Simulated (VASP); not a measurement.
Write the native input for VASP 6.6.1 that does the following.

```yaml
Task: single point
Functional: r2SCAN
Potentials_or_basis: VASP PAW PBE potentials, release 64 (Al, N)
Cutoff: 520 eV
k_mesh: 12 × 12 × 6
Occupations: gaussian, width 0.05 eV
Spin: no spin polarisation
Dipole_correction: no
Further_INCAR_settings: ALGO = Normal; EDIFF = 1e-07; NBANDS = 16
```

AlN:

```
CELL_PARAMETERS angstrom
3.10667 0.00000 0.00000
-1.55333 2.69045 0.00000
0.00000 0.00000 4.97840
ATOMIC_POSITIONS crystal
Al 0.30244 0.65122 0.99621
Al 0.63577 0.31788 0.49621
N 0.33333 0.66667 0.38331
N 0.66667 0.33333 0.88331
```

This cell differs from its parent crystal: all Al atoms moved +0.087 Å, as atom 1 towards its neighbour atom 4 (N) at 1.888 Å.

These files were run (other wordings do the same):

POSCAR

```
AlN
1.0
    3.1066653386      0.0000000000      0.0000000000
   -1.5533326693      2.6904511043      0.0000000000
    0.0000000000      0.0000000000      4.9784048354
Al N
2 2
Direct
    0.3024361766      0.6512180883     -0.0037937747
    0.6357695100      0.3178847550      0.4962062253
    0.3333333333      0.6666666667      0.3833070976
    0.6666666667      0.3333333333      0.8833070976
```

INCAR.step1

```
ALGO = Normal
EDIFF = 1E-4
ENCUT = 520
GGA = PE
ISMEAR = 0
LASPH = T
LCHARG = F
LREAL = F
LWAVE = T
NBANDS = 16
NELM = 100
PREC = Accurate
SIGMA = 0.05
```

INCAR.step2

```
ALGO = Normal
EDIFF = 1E-7
ENCUT = 520
ISIF = 2
ISMEAR = 0
ISTART = 1
LASPH = T
LCHARG = T
LELF = T
LMIXTAU = T
LREAL = F
LVHAR = T
LWAVE = F
METAGGA = R2SCAN
NBANDS = 16
NELM = 100
PREC = Accurate
SIGMA = 0.05
```

KPOINTS

```
k-points
0
Gamma
  12 12 6
```

Potentials or basis: VASP PAW PBE potentials, release 64 (Al, N).

The run is started by

```console
$ cat potpaw_PBE.64/Al/POTCAR potpaw_PBE.64/N/POTCAR > POTCAR
$ cp INCAR.step1 INCAR
$ mpirun -np 1 vasp_std > vasp.out
$ cp INCAR.step2 INCAR
$ mpirun -np 1 vasp_std > vasp.out
```

Results of the run:

* Pressure: 0.6 GPa
* Largest force: 1.661 eV/Å
* Band gap on the k mesh: 4.78 eV

Caveat: the cell differs from its parent crystal (all Al atoms moved +0.087 Å, as atom 1 towards its neighbour atom 4 (N) at 1.888 Å); the PAW data sets were made with another functional, which shifts forces and pressure a little.

Run time: 9.3 min on 1 thread of Intel(R) Xeon(R) Platinum 8259CL CPU @ 2.50GHz (Skylake/Cascade Lake), on a shared host, peak memory 0.26 GiB.
